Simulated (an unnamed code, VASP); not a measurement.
## Two plane-wave programs on Ti

```
Ti
1.0
     0.00000    2.78363    2.78363
     2.78363    0.00000    2.78363
     2.78363    2.78363    0.00000
Ti
2
Direct
  0.12500 0.12500 0.12500
  0.87500 0.87500 0.87500
```

Alike in both runs: task single point; functional LDA; k mesh 11 × 11 × 11; occupations fermi-dirac, width 0.1 eV; no spin polarisation.

|  | VASP | unnamed code |
| --- | --- | --- |
| version | VASP 6.6.1 | unnamed code |
| potentials or method | VASP PAW LDA potentials, release 64 (Ti_sv), cutoff 520 eV | plane waves (420 eV) with PAW, scalar-relativistic |
| valence electrons in the cell | 24 | 24 |

The unnamed code gave:

```
pressure (GPa) : -3.5
```

Question: Which values does VASP return?

Answer: Pressure (GPa): -3.3.

LDA's correlation is that of Perdew and Zunger in VASP and of Perdew and Wang (1992) in the unnamed code.

Run times:

|  | VASP | unnamed code |
| --- | --- | --- |
| wall time | not given | 1.1 s |
| run on | 1 core | 2 threads |
| processor | Intel Xeon 6975P-C (Granite Rapids) | Arm Neoverse V1 |
| launch command | `mpirun -np 1 vasp_std > vasp.out` | not recorded |

Each time is that of a single run on a host shared with other jobs, which can slow it. A run may also have computed things that aren't shown. The unnamed code was a development build. These times show the scale of the cost.
